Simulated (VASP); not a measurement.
# MgCd3O2 (R-3m) in VASP: single point with PBE

Aim: the single point of MgCd3O2 with PBE.

Everything below comes from runs of VASP 6.6.1. Logs are shortened: lines on timing, memory, paths and dates and some standing lists are left out, and cuts for length are marked.

## Step 1: The cell of the first run

It takes space group R-3m (No. 166, trigonal). The conventional cell has a = 7.337 Å, b = 7.337 Å, c = 7.969 Å, α = 90.00°, β = 90.00°, γ = 120.00°. Mg (site symmetry -3m) has 2 O at 1.92 Å within 2.5 Å. Cd (site symmetry 2/m) has 2 O at 2.24 Å within 3.0 Å. Within 2.5 Å of O (site symmetry 3m) lie 1 Mg at 1.92 Å and 3 Cd at 2.24 Å.

## Step 2: Single point, PBE

INCAR reads:

```
SYSTEM = MgCd3O2
PREC = Accurate
ENCUT = 600
EDIFF = 1E-6
ISMEAR = 0
SIGMA = 0.2
LREAL = .False.
LASPH = .True.
NELM = 120
ALGO = Normal
ISIF = 2
LWAVE = .False.
LCHARG = .True.
GGA = PE
LELF = .True.
LVHAR = .True.
NBANDS = 34
GGA_COMPAT = .False.
```

KPOINTS reads:

```
Automatic mesh
0
Gamma
  4 4 4
  0 0 0
```

POSCAR reads:

```
MgCd3O2
1.0
    3.6683814173      2.1179409988      2.6563489733
   -3.6683814173      2.1179409988      2.6563489733
    0.0000000000     -4.2358819975      2.6563489733
Mg Cd O
1 3 2
Direct
    0.0000000000      0.0000000000      0.0000000000
    0.5000000000      0.5000000000      0.0000000000
    0.0000000000      0.5000000000      0.5000000000
    0.5000000000      0.0000000000      0.5000000000
    0.2408638034      0.2408638034      0.2408638034
    0.7591361966      0.7591361966      0.7591361966
```

Potentials or basis: VASP PAW PBE potentials, release 64 (Mg, Cd, O).

Command:

```sh
cat potpaw_PBE.64/Mg/POTCAR potpaw_PBE.64/Cd/POTCAR potpaw_PBE.64/O/POTCAR > POTCAR
mpirun -np 1 vasp_std > vasp.out
```

OUTCAR:

```text
SYSTEM = MgCd3O2
   PREC = Accurate
   ENCUT = 600
   EDIFF = 1E-6
   ISMEAR = 0
   LREAL = .False.
   LASPH = .True.
   NELM = 120
   ISIF = 2
   GGA = PE

 ion  position               nearest neighbor table
   1  0.000  0.000  0.000-   5 1.92   6 1.92   3 3.40   4 3.40   3 3.40   4 3.40   2 3.40   2 3.40
                             3 3.67   4 3.67   4 3.67   3 3.67   2 3.67   2 3.67
   2  0.500  0.500  0.000-   5 2.24   6 2.24   3 3.40   4 3.40   4 3.40   3 3.40   1 3.40   1 3.40
                             3 3.67   3 3.67   4 3.67   4 3.67   1 3.67   1 3.67
   3  0.000  0.500  0.500-   5 2.24   6 2.24   1 3.40   2 3.40   1 3.40   2 3.40   4 3.40   4 3.40
                             1 3.67   2 3.67   2 3.67   1 3.67   4 3.67   4 3.67
   4  0.500  0.000  0.500-   5 2.24   6 2.24   1 3.40   2 3.40   2 3.40   1 3.40   3 3.40   3 3.40
                             1 3.67   1 3.67   2 3.67   2 3.67   3 3.67   3 3.67
   5  0.241  0.241  0.241-   1 1.92   3 2.24   4 2.24   2 2.24
   6  0.759  0.759  0.759-   1 1.92   3 2.24   4 2.24   2 2.24

  LATTYP: Found a trigonal (rhomboedric) cell.
 ALAT       =     4.9998886153
 COS(alpha) =    -0.0766097444

  Lattice vectors:

 A1 = (   3.6683814173,   2.1179409988,   2.6563489733)
 A2 = (  -3.6683814173,   2.1179409988,   2.6563489733)
 A3 = (   0.0000000000,  -4.2358819975,   2.6563489733)

Analysis of symmetry for initial positions (statically):
=====================================================================
 Subroutine PRICEL returns:
 Original cell was already a primitive cell.

 Routine SETGRP: Setting up the symmetry group for a
 trigonal (rhombohedral) supercell.

 Subroutine GETGRP returns: Found 12 space group operations
 (whereof 12 operations were pure point group operations)
 out of a pool of 12 trial point group operations.

The static configuration has the point symmetry D_3d.

Analysis of symmetry for dynamics (positions and initial velocities):
=====================================================================
 Subroutine PRICEL returns:
 Original cell was already a primitive cell.

 Routine SETGRP: Setting up the symmetry group for a
 trigonal (rhombohedral) supercell.

 Subroutine GETGRP returns: Found 12 space group operations
 (whereof 12 operations were pure point group operations)
 out of a pool of 12 trial point group operations.

The dynamic configuration has the point symmetry D_3d.

 Subroutine INISYM returns: Found 12 space group operations
 (whereof 12 operations are pure point group operations),
[... 87 lines left out ...]
   LNONCOLLINEAR =      F non collinear calculations
   LSORBIT =      F    spin-orbit coupling
   LASPH  =      T    aspherical Exc in radial PAW
   ENCUT  =  600.0 eV  44.10 Ry    6.64 a.u.   9.99  9.99  9.99*2*pi/ulx,y,z
   NELM   =    120;   NELMIN=  2; NELMDL= -5     # of ELM steps
   EDIFF  = 0.1E-05   stopping-criterion for ELM
   LREAL  =      F    real-space projection
[... 7 lines left out ...]
   TEBEG  =    0.0;   TEEND  =   0.0 temperature during run
   PSTRESS=    0.0 pullay stress
   NELECT =      50.0000    total number of electrons
   NUPDOWN=      -1.0000    fix difference up-down
   EMIN   =  10.00;   EMAX   =-10.00  energy-range for DOS
   EFERMI =   0.00;   METHOD = LEGACY
   ISMEAR =     0;   SIGMA  =   0.20  broadening in eV -4-tet -1-fermi 0-gaus
   EFERMI_NEDOS =   21; number of points for ismear=-14 and -15
   IALGO  =     38    algorithm
   IMIX   =      4    mixing-type and parameters
     AMIX     =   0.40;   BMIX     =  1.00
     AMIX_MAG =   1.60;   BMIX_MAG =  1.00
  volume/ion in A,a.u.               =      20.64       139.27
  Fermi-wavevector in a.u.,A,eV,Ry     =   1.210013  2.286592 19.920708  1.464131
  Thomas-Fermi vector in A             =   2.345572
   LORBIT       =      0    0 simple, 1 ext, 2 COOP (PROOUT), +10 PAW based schemes
   GGA     = PE    functional components
   LHFCALC =     F    Hartree Fock is set to
   AEXX    =    0.0000 exact exchange contribution
   IVDW    =     0    specifies the selected vdW correction
   LEPSILON=     F    determine dielectric tensor
   LRPA    =     F    only Hartree local field effects (RPA)
 non-spin polarized calculation
 Gauss-broadening in eV      SIGMA  =   0.20
  energy-cutoff  :      600.00
  volume of cell :      123.83
 maximum number of plane-waves:      4192
   NGX = 19   NGY = 19   NGZ = 19

 number of electron      50.0000033 magnetization

 Free energy of the ion-electron system (eV)
  ---------------------------------------------------
  ext. energy  EPLUGINS =         0.00000000
  ---------------------------------------------------
  free energy    TOTEN  =       -17.25016294 eV

  energy without entropy =      -17.20049158  energy(sigma->0) =      -17.22532726

 E-fermi :   2.0343     XC(G=0):  -9.4703

 val. band max:        2.0263114996   @ k =  -0.2500   0.2500   0.0000
 cond. band min:       2.0412381718   @ k =   0.2500   0.0000   0.0000
 fundamental gap:      0.0149266722
 Fermi energy:         2.0343112276

 k-point     1 :       0.0000    0.0000    0.0000
  band No.  band energies     occupation
      1     -16.8713      2.00000
      2     -16.5108      2.00000
      3      -7.2053      2.00000
      4      -7.2053      2.00000
      5      -7.1327      2.00000
      6      -7.0000      2.00000
[... 470 lines left out ...]
     33      10.4728      0.00000
     34      11.2796      0.00000

------------------------ aborting loop because EDIFF is reached ----------------------------------------

  FORCE on cell =-STRESS in cart. coord.  units (eV):
  Direction    XX          YY          ZZ          XY          YZ          ZX
  --------------------------------------------------------------------------------------
  -------------------------------------------------------------------------------------
  Total        0.6406156      0.6406156     -0.0079376      0.0000000     -0.0000000     -0.0000000
  in kB        8.2886419      8.2886419     -0.1027017      0.0000000     -0.0000000     -0.0000000
  external PRESSURE =       5.4915274 kB  Pullay stress =       0.0000000 kB

 VOLUME and BASIS-vectors are now :
 -----------------------------------------------------------------------------
  energy-cutoff  :      600.00
  volume of cell :      123.83
      direct lattice vectors                 reciprocal lattice vectors
     3.668381417  2.117940999  2.656348973     0.136299894  0.078692781  0.125485520
    -3.668381417  2.117940999  2.656348973    -0.136299894  0.078692781  0.125485520
     0.000000000 -4.235881997  2.656348973     0.000000000 -0.157385562  0.125485520

 POSITION                                       TOTAL-FORCE (eV/Angst)
 -----------------------------------------------------------------------------------
      0.00000      0.00000      0.00000         0.000000     -0.000000     -0.000000
      0.00000      2.11794      2.65635        -0.000000     -0.000000     -0.000000
     -1.83419     -1.05897      2.65635         0.000000     -0.000000     -0.000000
      1.83419     -1.05897      2.65635        -0.000000     -0.000000     -0.000000
      0.00000      0.00000      1.91945         0.000000     -0.000000     -0.102924
      0.00000      0.00000      6.04959         0.000000      0.000000      0.102924
 -----------------------------------------------------------------------------------
    total drift:                                0.000000     -0.000000      0.000000

  FREE ENERGIE OF THE ION-ELECTRON SYSTEM (eV)
  ---------------------------------------------------
  free  energy   TOTEN  =       -17.2501629402 eV

  energy  without entropy=      -17.2004915806  energy(sigma->0) =      -17.22532726
```

It took 48 s on 1 thread of AMD EPYC 7R43 (Zen 3), shared host; peak memory 0.23 GiB.

Results:

```yaml
Free_energy: -17.2502 eV
Pressure: 0.5 GPa
Largest_force: 0.103 eV/Å
Band_gap_on_the_k_mesh: zero (bands 25 and 26 overlap by 0.76 eV)
```

Forces on the atoms (eV/Å):
```
Mg   0.000  0.000  0.000
Cd   0.000  0.000  0.000
Cd   0.000  0.000  0.000
Cd   0.000  0.000  0.000
O    0.000  0.000 -0.103
O    0.000  0.000  0.103
```

Caveat: semilocal functionals underestimate gaps, and a narrow one can read as zero.
